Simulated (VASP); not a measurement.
# YRh (Pm-3m) in VASP: single point with LDA

Aim: the single point of YRh with LDA.

Everything below comes from runs of VASP 6.6.1. Logs are shortened: lines on timing, memory, paths and dates and some standing lists are left out, and cuts for length are marked.

**1. The cell of the first run**

It takes space group Pm-3m (No. 221, cubic). The conventional cell has a = 3.407 Å, b = 3.407 Å, c = 3.407 Å, α = 90.00°, β = 90.00°, γ = 90.00°. Y (site symmetry m-3m) has 8 Rh at 2.95 Å and 6 Y at 3.41 Å within 3.9 Å. Rh (site symmetry m-3m) has 8 Y at 2.95 Å and 6 Rh at 3.41 Å within 3.9 Å.

**2. Single point, LDA**

File INCAR:

```
SYSTEM = YRh
  PREC = Accurate
  ENCUT = 500
  EDIFF = 1E-6
  ISMEAR = -1
  SIGMA = 0.1
  LREAL = .FALSE.
  LASPH = .TRUE.
  NELM = 120
  ALGO = Normal
  ISIF = 2
  LWAVE = .FALSE.
  LCHARG = .FALSE.
  NBANDS = 34
  GGA_COMPAT = .FALSE.
```

File KPOINTS:

```
regular mesh
0
G
  5 5 3
  0 0 0
```

File POSCAR:

```
YRh
1.0
    3.4070000000      0.0000000000      0.0000000000
    0.0000000000      3.4070000000      0.0000000000
    0.0000000000      0.0000000000      6.8140000000
Y Rh
2 2
Direct
    0.5000000000      0.5000000000      0.2500000000
    0.5000000000      0.5000000000      0.7500000000
    0.0000000000      0.0000000000      0.0000000000
    0.0000000000      0.0000000000      0.5000000000
```

Potentials or basis: VASP PAW LDA potentials, release 64 (Y_sv, Rh_pv).

Started as:

```console
cat potpaw_LDA.64/Y_sv/POTCAR potpaw_LDA.64/Rh_pv/POTCAR > POTCAR
mpirun -np 1 vasp_std > vasp.out
```

OUTCAR:

```text
SYSTEM = YRh
   PREC = Accurate
   ENCUT = 500
   EDIFF = 1E-6
   ISMEAR = -1
   LREAL = .FALSE.
   LASPH = .TRUE.
   NELM = 120
   ISIF = 2

 ion  position               nearest neighbor table
   1  0.500  0.500  0.250-   3 2.95   4 2.95   3 2.95   4 2.95   3 2.95   4 2.95   3 2.95   4 2.95
                             2 3.41   2 3.41
   2  0.500  0.500  0.750-   3 2.95   4 2.95   3 2.95   4 2.95   3 2.95   4 2.95   3 2.95   4 2.95
                             1 3.41   1 3.41
   3  0.000  0.000  0.000-   1 2.95   2 2.95   1 2.95   2 2.95   1 2.95   2 2.95   1 2.95   2 2.95

   4  0.000  0.000  0.500-   1 2.95   2 2.95   1 2.95   2 2.95   1 2.95   2 2.95   1 2.95   2 2.95

  LATTYP: Found a simple tetragonal cell.
 ALAT       =     3.4070000000
 C/A-ratio  =     2.0000000000

  Lattice vectors:

 A1 = (   3.4070000000,   0.0000000000,   0.0000000000)
 A2 = (   0.0000000000,   3.4070000000,   0.0000000000)
 A3 = (   0.0000000000,   0.0000000000,   6.8140000000)

Analysis of symmetry for initial positions (statically):
=====================================================================
 Subroutine PRICEL returns following result:

  LATTYP: Found a simple cubic cell.
 ALAT       =     3.4070000000

  Lattice vectors:

 A1 = (   3.4070000000,   0.0000000000,   0.0000000000)
 A2 = (   0.0000000000,   3.4070000000,   0.0000000000)
 A3 = (   0.0000000000,   0.0000000000,   3.4070000000)

   2 primitive cells build up your supercell.

 Routine SETGRP: Setting up the symmetry group for a
 simple tetragonal supercell.

 Subroutine GETGRP returns: Found 16 space group operations
 (whereof 16 operations were pure point group operations)
 out of a pool of 16 trial point group operations.

The static configuration has the point symmetry D_4h.

Analysis of symmetry for dynamics (positions and initial velocities):
=====================================================================
 Subroutine PRICEL returns following result:

  LATTYP: Found a simple cubic cell.
 ALAT       =     3.4070000000

  Lattice vectors:

 A1 = (   3.4070000000,   0.0000000000,   0.0000000000)
 A2 = (   0.0000000000,   3.4070000000,   0.0000000000)
 A3 = (   0.0000000000,   0.0000000000,   3.4070000000)

   2 primitive cells build up your supercell.

 Routine SETGRP: Setting up the symmetry group for a
 simple tetragonal supercell.

[... 87 lines left out ...]
   LSORBIT =      F    spin-orbit coupling
   LASPH  =      T    aspherical Exc in radial PAW
   ENCUT  =  500.0 eV  36.75 Ry    6.06 a.u.   6.21  6.21 12.42*2*pi/ulx,y,z
   NELM   =    120;   NELMIN=  2; NELMDL= -5     # of ELM steps
   EDIFF  = 0.1E-05   stopping-criterion for ELM
   LREAL  =      F    real-space projection
   EDIFFG = 0.1E-04   stopping-criterion for IOM
   NSW    =      0    number of steps for IOM
   IBRION =     -1    ionic relax: 0-MD 1-quasi-New 2-CG
   NFREE  =      0    steps in history (QN), initial steepest desc. (CG)
   ISIF   =      2    stress and relaxation
   ISYM   =      2    0-nonsym 1-usesym 2-fastsym
   POTIM  = 0.5000    time-step for ionic-motion
   TEBEG  =    0.0;   TEEND  =   0.0 temperature during run
   PSTRESS=    0.0 pullay stress
   NELECT =      52.0000    total number of electrons
   NUPDOWN=      -1.0000    fix difference up-down
   EMIN   =  10.00;   EMAX   =-10.00  energy-range for DOS
   EFERMI =   0.00;   METHOD = LEGACY
   ISMEAR =    -1;   SIGMA  =   0.10  broadening in eV -4-tet -1-fermi 0-gaus
   EFERMI_NEDOS =   21; number of points for ismear=-14 and -15
   IALGO  =     38    algorithm
   IMIX   =      4    mixing-type and parameters
     AMIX     =   0.40;   BMIX     =  1.00
     AMIX_MAG =   1.60;   BMIX_MAG =  1.00
  volume/ion in A,a.u.               =      19.77       133.44
  Fermi-wavevector in a.u.,A,eV,Ry     =   1.423510  2.690044 27.570578  2.026380
  Thomas-Fermi vector in A             =   2.544100
   LORBIT       =      0    0 simple, 1 ext, 2 COOP (PROOUT), +10 PAW based schemes
   GGA     = CA    functional components
   LHFCALC =     F    Hartree Fock is set to
   AEXX    =    0.0000 exact exchange contribution
   IVDW    =     0    specifies the selected vdW correction
   LEPSILON=     F    determine dielectric tensor
   LRPA    =     F    only Hartree local field effects (RPA)
 non-spin polarized calculation
  energy-cutoff  :      500.00
  volume of cell :       79.09
 maximum number of plane-waves:      2041
 NGX is ok and might be reduce to    28

 number of electron      52.0000017 magnetization

 Free energy of the ion-electron system (eV)
  ---------------------------------------------------
  ext. energy  EPLUGINS =         0.00000000
  ---------------------------------------------------
  free energy    TOTEN  =       -34.66255636 eV

  energy without entropy =      -34.61621456  energy(sigma->0) =      -34.63938546

 E-fermi :   6.5268     XC(G=0): -11.9678

 val. band max:        6.5236634725   @ k =   0.4000   0.2000   0.0000
 cond. band min:       6.5976852336   @ k =   0.4000   0.0000   0.0000
 fundamental gap:      0.0740217611
 Fermi energy:         6.5267724963

 k-point     1 :       0.0000    0.0000    0.0000
  band No.  band energies     occupation
      1     -39.2040      2.00000
      2     -39.1748      2.00000
      3     -39.1748      2.00000
      4     -39.1718      2.00000
      5     -39.1718      2.00000
      6     -39.1651      2.00000
[... 433 lines left out ...]
     33      11.8692      0.00000
     34      12.0319      0.00000

------------------------ aborting loop because EDIFF is reached ----------------------------------------

  FORCE on cell =-STRESS in cart. coord.  units (eV):
  Direction    XX          YY          ZZ          XY          YZ          ZX
  --------------------------------------------------------------------------------------
  -------------------------------------------------------------------------------------
  Total       -2.9362991     -2.9362991     -2.7536954      0.0000000      0.0000000      0.0000000
  in kB      -59.4791119    -59.4791119    -55.7802032      0.0000000      0.0000000      0.0000000
  external PRESSURE =     -58.2461424 kB  Pullay stress =       0.0000000 kB

 VOLUME and BASIS-vectors are now :
 -----------------------------------------------------------------------------
  energy-cutoff  :      500.00
  volume of cell :       79.09
      direct lattice vectors                 reciprocal lattice vectors
     3.407000000  0.000000000  0.000000000     0.293513355  0.000000000  0.000000000
     0.000000000  3.407000000  0.000000000     0.000000000  0.293513355  0.000000000
     0.000000000  0.000000000  6.814000000     0.000000000  0.000000000  0.146756677

 POSITION                                       TOTAL-FORCE (eV/Angst)
 -----------------------------------------------------------------------------------
      1.70350      1.70350      1.70350        -0.000000     -0.000000      0.000000
      1.70350      1.70350      5.11050         0.000000      0.000000      0.000000
      0.00000      0.00000      0.00000         0.000000      0.000000     -0.000000
      0.00000      0.00000      3.40700         0.000000      0.000000      0.000000
 -----------------------------------------------------------------------------------
    total drift:                               -0.000000      0.000000      0.000000

  FREE ENERGIE OF THE ION-ELECTRON SYSTEM (eV)
  ---------------------------------------------------
  free  energy   TOTEN  =       -34.6625563606 eV

  energy  without entropy=      -34.6162145588  energy(sigma->0) =      -34.63938546
```

OSZICAR:

```text
N       E                     dE             d eps       ncg     rms          rms(c)
DAV:   1     0.442111034888E+03    0.44211E+03   -0.29010E+04   856   0.155E+03
DAV:   2    -0.124078747897E+02   -0.45452E+03   -0.43973E+03   894   0.442E+02
DAV:   3    -0.350084309757E+02   -0.22601E+02   -0.22179E+02  1362   0.824E+01
DAV:   4    -0.358336351704E+02   -0.82520E+00   -0.82180E+00  1032   0.120E+01
DAV:   5    -0.358621983456E+02   -0.28563E-01   -0.28559E-01  1148   0.184E+00    0.506E+01
DAV:   6    -0.348800623495E+02    0.98214E+00   -0.11886E+00  1124   0.615E+00    0.329E+01
DAV:   7    -0.347286710303E+02    0.15139E+00   -0.22997E+00  1148   0.864E+00    0.382E+00
DAV:   8    -0.347043736618E+02    0.24297E-01   -0.81415E-01   990   0.538E+00    0.423E+00
DAV:   9    -0.346631743809E+02    0.41199E-01   -0.19130E-01  1092   0.235E+00    0.575E-01
DAV:  10    -0.346626734674E+02    0.50091E-03   -0.70234E-03   966   0.445E-01    0.207E-01
DAV:  11    -0.346625836211E+02    0.89846E-04   -0.75138E-04  1004   0.177E-01    0.150E-01
DAV:  12    -0.346625564683E+02    0.27153E-04   -0.24719E-04  1014   0.867E-02    0.933E-02
DAV:  13    -0.346625567495E+02   -0.28120E-06   -0.21998E-05   932   0.254E-02    0.420E-02
DAV:  14    -0.346625563606E+02    0.38889E-06   -0.23737E-06   760   0.851E-03
   1 F= -.34662556E+02 E0= -.34639385E+02  d E =-.463418E-01
```

stdout:

```text
POSCAR found type information on POSCAR Y Rh
 POSCAR found :  2 types and       4 ions
 scaLAPACK will be used
 LDA part: xc-table for (Slater(with rela. corr.)+CA(PZ))
 , standard interpolation
 POSCAR, INCAR and KPOINTS ok, starting setup
 FFT: planning ... GRIDC
 FFT: planning ... GRID_SOFT
 FFT: planning ... GRID
 WAVECAR not read
 entering main loop
```

Run time: 33 s. Hardware: 1 thread of Intel Xeon 8481C, shared host; peak memory 0.18 GiB.

Results:

```
Free energy            : -34.6626 eV
Pressure               : -5.8 GPa
Band gap on the k mesh : zero (bands 26 and 27 overlap by 0.40 eV)
```

Caveat: the k points lie up to 0.37 Å⁻¹ apart.

The gap in the log of VASP goes by the Fermi energy; the results here count the filled bands.